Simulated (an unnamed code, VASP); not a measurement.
WS2: VASP beside the unnamed code

Contents of INCAR:

```
PREC = Accurate ; ENCUT = 400
EDIFF = 1E-6 ; ISMEAR = 0
SIGMA = 0.04 ; LREAL = False
LASPH = True ; NELM = 120
ALGO = Normal ; ISIF = 2
LWAVE = False ; LCHARG = True
LDIPOL = True ; IDIPOL = 3
DIPOL = 0.5 0.5 0.359 ; GGA = PS
IVDW = 13 ; LELF = True
LVHAR = True ; LVACPOTAV = True
NBANDS = 20 ; GGA_COMPAT = False
NELMDL = -8
```

File KPOINTS:

```
regular mesh
0
Gamma
  12 12 1
```

POSCAR

```
WS2
1.0
    3.2016172037      0.0000000000      0.0000000000
   -1.6008086019      2.7726818316      0.0000000000
    0.0000000000      0.0000000000     25.9400000000
S W
2 1
Direct
    0.6666666667      0.3333333333      0.2992439470
    0.6666666667      0.3333333333      0.4182943199
    0.3333333333      0.6666666667      0.3587944075
```

Input for the unnamed code:

```yaml
crystal:
  lattice:
    - [3.2016172037, 0.0, 0.0]
    - [-1.6008086019, 2.7726818316, 0.0]
    - [0.0, 0.0, 25.94]
  atoms:
    - { symbol: S, position: [0.6666666667, 0.3333333333, 0.299243947] }
    - { symbol: W, position: [0.3333333333, 0.6666666667, 0.3587944075] }
    - { symbol: S, position: [0.6666666667, 0.3333333333, 0.4182943199] }
basis:
  ecutwfc: 420
kpoints:
  mp_grid: { grid: [12, 12, 1] }
hamiltonian:
  xc: pbesol
  dispersion: d4
  pseudopotentials: { kind: paw, paw: { folder: soft_1 } }
scf:
  occupations: { method: gaussian, width: 0.04 }
  n_extra_bands: 7
  max_iter: 160
output:
  forces: true
  eigenvalues: true
efield:
  axis: 3
  dipole_correction: true
```

Alike in both runs: task single point; functional PBEsol; dispersion D4; k mesh 12 × 12 × 1; occupations gaussian, width 0.04 eV; no spin polarisation.

|  | VASP | unnamed code |
| --- | --- | --- |
| version | VASP 6.6.1 | unnamed code |
| potentials or method | VASP PAW PBE potentials, release 64 (S, W_sv), cutoff 400 eV | scalar-relativistic, plane waves, PAW |
| valence electrons in the cell | 26 | 26 |

```csv
,VASP,unnamed code,unnamed code less VASP
gap on the k mesh at the Fermi level (eV),1.57,1.56,-0.012
least direct gap on the mesh (eV),1.69,1.69,-0.003
rms of the force components (eV/Å),0.019,0.012,-0.0067
```

VASP's potentials were made for PBE, not for PBEsol, and the unnamed code warns of the same on its side.

Neither program's run includes spin-orbit coupling.

Run times:

|  | VASP | unnamed code |
| --- | --- | --- |
| wall time | not given | 9.4 s |
| run on | 1 core | 2 threads |
| processor | Intel Xeon Platinum 8375C (Ice Lake) | Arm Neoverse N1 |
| launch command | `mpirun -np 1 vasp_std > vasp.out` | `dft run input.yaml --threads 2 --pin off --max-ram 5120MiB --backend cpu --events-out ev --progress --plain --runs-dir out` |

Each time is that of a single run on a shared host, so it is rough. A time includes anything else that the run computed. The unnamed code was a development build.
